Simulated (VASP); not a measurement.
# AgB2 (P-1) in VASP: electric field gradients with PBEsol

Aim: the electric field gradients of AgB2 with PBEsol.

Everything below comes from runs of VASP 6.6.1. Logs are shortened: lines on timing, memory, paths and dates and some standing lists are left out, and cuts for length are marked.

## (1) The cell of the first run

The typed cell holds 3 atoms: a = 3.000 Å, b = 2.987 Å, c = 3.240 Å, α = 89.79°, β = 89.43°, γ = 119.57°.

## (2) Electric field gradients, PBEsol (equal xy, yz and zx shear strains of +1 %)

File INCAR:

```
PREC = Accurate ; ENCUT = 520
EDIFF = 1E-8 ; ISMEAR = -1
SIGMA = 0.05 ; LREAL = False
LASPH = True ; NELM = 60
ALGO = Normal ; ISIF = 2
LWAVE = False ; LCHARG = False
GGA = PS ; LEFG = True
NBANDS = 16
```

File KPOINTS:

```
Automatic mesh
0
Gamma
  16 16 13
```

File POSCAR:

```
AgB2
1.0
    3.0000016405      0.0150000082      0.0150000082
   -1.4870104321      2.5905776280      0.0054903841
    0.0162000000      0.0162000000      3.2400000000
Ag B
1 2
Direct
    0.0000000000      0.0000000000      0.0000000000
    0.3333333333      0.6666666667      0.5000000000
    0.6666666667      0.3333333333      0.5000000000
```

Potentials or basis: VASP PAW PBE potentials, release 64 (Ag, B).

Run with:

```
$ cat potpaw_PBE.64/Ag/POTCAR potpaw_PBE.64/B/POTCAR > POTCAR
$ mpirun -np 1 vasp_std > vasp.out
```

OUTCAR:

```text
PREC = Accurate
   ENCUT = 520
   EDIFF = 1E-8
   ISMEAR = -1
   LREAL = False
   LASPH = True
   NELM = 60
   ISIF = 2
   GGA = PS

 ion  position               nearest neighbor table
   1  0.000  0.000  0.000-   2 2.36   3 2.36   3 2.36   2 2.36   3 2.36   2 2.36   2 2.37   3 2.37
                             3 2.38   2 2.38   3 2.39   2 2.39
   2  0.333  0.667  0.500-   3 1.72   3 1.73   3 1.74   1 2.36   1 2.36   1 2.36   1 2.37   1 2.38
                             1 2.39
   3  0.667  0.333  0.500-   2 1.72   2 1.73   2 1.74   1 2.36   1 2.36   1 2.36   1 2.37   1 2.38
                             1 2.39

  LATTYP: Found a triclinic cell.
 ALAT       =     5.1962851665
 B/A-ratio  =     0.5748386815
 C/A-ratio  =     0.6235379497
 COS(alpha) =     0.0036852528
 COS(beta)  =     0.0100244988
 COS(gamma) =     0.8647750968

  Lattice vectors:

 A1 = (   0.0259807763,   5.1961552642,   0.0259807764)
 A2 = (  -1.4870104321,   2.5905776280,   0.0054903841)
 A3 = (   0.0162000000,   0.0162000000,   3.2400000000)

Analysis of symmetry for initial positions (statically):
=====================================================================
 Subroutine PRICEL returns:
 Original cell was already a primitive cell.

 Routine SETGRP: Setting up the symmetry group for a
 triclinic supercell.

 Subroutine GETGRP returns: Found  2 space group operations
 (whereof  2 operations were pure point group operations)
 out of a pool of  2 trial point group operations.

The static configuration has the point symmetry S_2 .

Analysis of symmetry for dynamics (positions and initial velocities):
=====================================================================
 Subroutine PRICEL returns:
 Original cell was already a primitive cell.

 Routine SETGRP: Setting up the symmetry group for a
 triclinic supercell.

 Subroutine GETGRP returns: Found  2 space group operations
 (whereof  2 operations were pure point group operations)
 out of a pool of  2 trial point group operations.

The dynamic configuration has the point symmetry S_2 .

 Subroutine INISYM returns: Found  2 space group operations
 (whereof  2 operations are pure point group operations),
 and found     1 'primitive' translations

----------------------------------------------------------------------------------------

                                     Primitive cell
[... 133 lines left out ...]
  ---------------------------------------------------
  ext. energy  EPLUGINS =         0.00000000
  ---------------------------------------------------
  free energy    TOTEN  =       -14.81216835 eV

  energy without entropy =      -14.80047232  energy(sigma->0) =      -14.80632034

 E-fermi :  10.6582     XC(G=0): -13.4263

 val. band max:       10.6577217903   @ k =  -0.1250   0.2500   0.4615
 cond. band min:      10.6587346339   @ k =   0.1875   0.0000   0.3077
 fundamental gap:      0.0010128436
 Fermi energy:        10.6582435093

 k-point     1 :       0.0000    0.0000    0.0000
  band No.  band energies     occupation
      1      -3.7793      2.00000
      2       3.4491      2.00000
      3       3.9495      2.00000
      4       4.0313      2.00000
      5       5.5527      2.00000
      6       5.5562      2.00000
[... 433 lines left out ...]
      3       3.7940      2.00000
      4       4.1459      2.00000
      5       4.9831      2.00000
      6       5.5172      2.00000
[... 8 lines left out ...]
     15      27.8339      0.00000
     16      29.6931      0.00000

 [... further k-points ...]
[... 5 lines left out ...]
  --------------------------------------------------------------------------------------
  -------------------------------------------------------------------------------------
  Total        5.7639618      5.7618529     10.6725481     -0.2162815     -0.0097337     -0.0129970
  in kB      365.7173077    365.5834995    677.1619390    -13.7228324     -0.6175947     -0.8246447
  external PRESSURE =     469.4875820 kB  Pullay stress =       0.0000000 kB

 VOLUME and BASIS-vectors are now :
 -----------------------------------------------------------------------------
  energy-cutoff  :      520.00
  volume of cell :       25.25
      direct lattice vectors                 reciprocal lattice vectors
     3.000001640  0.015000008  0.015000008     0.332392225  0.190801103 -0.002615967
    -1.487010432  2.590577628  0.005490384    -0.001915020  0.384919119 -0.001915020
     0.016200000  0.016200000  3.240000000    -0.001535609 -0.001535609  0.308657331

 POSITION                                       TOTAL-FORCE (eV/Angst)
 -----------------------------------------------------------------------------------
      0.00000      0.00000      0.00000         0.000000     -0.000000      0.000000
      0.01676      1.74015      1.62866        -0.084061     -0.000528     -0.001963
      1.51243      0.88163      1.63183         0.084061      0.000528      0.001963
 -----------------------------------------------------------------------------------
    total drift:                               -0.000000      0.000000      0.000000

  FREE ENERGIE OF THE ION-ELECTRON SYSTEM (eV)
  ---------------------------------------------------
  free  energy   TOTEN  =       -14.8121683499 eV

  energy  without entropy=      -14.8004723247  energy(sigma->0) =      -14.80632034

 Electric field gradients (V/A^2)
---------------------------------------------------------------------
 ion       V_xx      V_yy      V_zz      V_xy      V_xz      V_yz
---------------------------------------------------------------------
   1      36.443    36.260   -72.704     1.468     5.598     5.523
   2     -14.863   -14.836    29.698     0.224    -0.059    -0.060
   3     -14.863   -14.836    29.698     0.224    -0.059    -0.060
---------------------------------------------------------------------

 Electric field gradients after diagonalization (V/A^2)
 (convention: |V_zz| > |V_xx| > |V_yy|)
----------------------------------------------------------------------
 ion       V_xx      V_yy      V_zz     asymmetry (V_yy - V_xx)/ V_zz
----------------------------------------------------------------------
   1      38.379    34.881   -73.261       0.048
   2     -15.073   -14.625    29.698       0.015
   3     -15.073   -14.625    29.698       0.015
----------------------------------------------------------------------

           NMR quadrupolar parameters

 Cq : quadrupolar parameter    Cq=e*Q*V_zz/h
 eta: asymmetry parameters     (V_yy - V_xx)/ V_zz
 Q  : nuclear electric quadrupole moment in mb (millibarn)
----------------------------------------------------------------------
 ion       Cq(MHz)       eta       Q (mb)
----------------------------------------------------------------------
   1      -0.177       0.048       1.000
   2       0.072       0.015       1.000
   3       0.072       0.015       1.000
----------------------------------------------------------------------
```

stdout:

```text
POSCAR found type information on POSCAR AgB
 POSCAR found :  2 types and       3 ions
 scaLAPACK will be used
 -----------------------------------------------------------------------------
|                                                                             |
|                                                                             |
|     You enforced a specific xc type in the INCAR file but a different       |
|     I HOPE YOU KNOW WHAT YOU ARE DOING!                                     |
|                                                                             |
 -----------------------------------------------------------------------------

 LDA part: xc-table for (Slater+PW92), standard interpolation
 POSCAR, INCAR and KPOINTS ok, starting setup
 FFT: planning ... GRIDC
 FFT: planning ... GRID_SOFT
 FFT: planning ... GRID
 WAVECAR not read
 entering main loop
ion   1
     0.0000553     0.1972317     0.3628301     1.7734332     0.3587361    -0.0028238
     0.0000762     0.1972317     0.3628301     1.7734332     0.3587361    -0.0028238
     0.0001049     0.1972317     0.3628301     1.7734332     0.3587361    -0.0028238
     0.0001445     0.1972317     0.3628301     1.7734331     0.3587361    -0.0028238
[... 23 lines left out ...]
     0.0000257    -0.3154580     0.0210571   -25.4360772     0.0197261     0.0146138
     0.0000354    -0.3154580     0.0210571   -25.4360764     0.0197261     0.0146138
     0.0000487    -0.3154580     0.0210571   -25.4360751     0.0197261     0.0146138
     0.0000671    -0.3154579     0.0210571   -25.4360727     0.0197261     0.0146138
```

Run time: 4.3 min. Hardware: 1 thread of Intel Xeon 8481C, shared host; peak memory 0.71 GiB.

Results:

```
Free energy                             : -14.8122 eV
Pressure                                : 46.9 GPa
Largest force                           : 0.084 eV/Å
Band gap on the k mesh                  : zero (an odd number of electrons rules out a gap without spin polarisation)
Largest electric field gradient by atom : Ag -73.3; B +29.7 V/Å²
```

Forces on the atoms (eV/Å):
```
Ag   0.000  0.000  0.000
B   -0.084 -0.001 -0.002
B    0.084  0.001  0.002
```

Electric field gradients, principal values (V/Å²):
```csv
atom,least,middle,greatest (by size)
1 Ag,34.881,38.379,-73.261
2 B,-14.625,-15.073,29.698
3 B,-14.625,-15.073,29.698
```

Caveat: the cell differs from its parent crystal (equal xy, yz and zx shear strains of +1 %); the stress differs along the axes, from 37 to 68 GPa; without QUAD_EFG the Cq values of the log hold for a quadrupole moment of 1 mb, not for the nuclei; the PAW data sets were made with another functional, which shifts forces and pressure a little; an odd number of electrons without spin polarisation forces a metal; a magnetic or distorted state may lie lower.
